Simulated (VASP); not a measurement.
Write the native input for VASP 6.6.1 that does the following.

```
Task                   : single point
Functional             : r2SCAN
Potentials or basis    : VASP PAW PBE potentials, release 64 (Cd, F)
Cutoff                 : 660 eV
k mesh                 : 4 × 4 × 4
Occupations            : gaussian, width 0.01 eV
Spin                   : no spin polarisation
Dipole correction      : no
Further INCAR settings : ALGO = Normal; EDIFF = 1e-06; NBANDS = 20
```

The system is CdF2.

```
Cd F
1.0
     3.80989    0.00000    0.00000
     1.90495    3.29946    0.00000
     1.90495    1.09982    3.11076
Cd F
1 2
Direct
  0.00000 0.00000 0.00000
  0.25000 0.25000 0.25000
  0.75000 0.75000 0.75000
```

One way to write it, as run:

POSCAR

```
CdF2
1.0
    3.8098910000      0.0000000000      0.0000000000
    1.9049455000      3.2994623916      0.0000000000
    1.9049455000      1.0998207972      3.1107629752
Cd F
1 2
Direct
    0.0000000000      0.0000000000      0.0000000000
    0.2500000000      0.2500000000      0.2500000000
    0.7500000000      0.7500000000      0.7500000000
```

INCAR.step1

```
  PREC = Accurate
  ENCUT = 660
  ISMEAR = 0
  SIGMA = 0.01
  LREAL = False
  LASPH = True
  NELM = 120
  NBANDS = 20
  GGA = PE
  ALGO = Normal
  EDIFF = 1E-5
  LWAVE = True
  LCHARG = False
  GGA_COMPAT = False
```

INCAR.step2

```
  PREC = Accurate
  ENCUT = 660
  EDIFF = 1E-6
  ISMEAR = 0
  SIGMA = 0.01
  LREAL = False
  LASPH = True
  NELM = 120
  ALGO = Normal
  ISIF = 2
  LWAVE = False
  LCHARG = False
  METAGGA = R2SCAN
  LMIXTAU = True
  NBANDS = 20
  ISTART = 1
  GGA_COMPAT = False
```

KPOINTS

```
Automatic mesh
0
Gamma
  4 4 4
```

Potentials or basis: VASP PAW PBE potentials, release 64 (Cd, F).

Run with:

```bash
$ cat potpaw_PBE.64/Cd/POTCAR potpaw_PBE.64/F/POTCAR > POTCAR
$ cp INCAR.step1 INCAR
$ mpirun -np 1 vasp_std > vasp.out
$ cp INCAR.step2 INCAR
$ mpirun -np 1 vasp_std > vasp.out
```

It gave:

The pressure is 0.8 GPa and the band gap on the k mesh is 3.75 eV (least direct gap 4.26 eV).

Caveat: the k points lie up to 0.50 Å⁻¹ apart; the PAW data sets were made with another functional, which shifts forces and pressure a little.

Run time: 51 s on 1 thread of Intel(R) Xeon(R) Processor (Emerald Rapids), with other jobs on the host, peak memory 0.19 GiB.
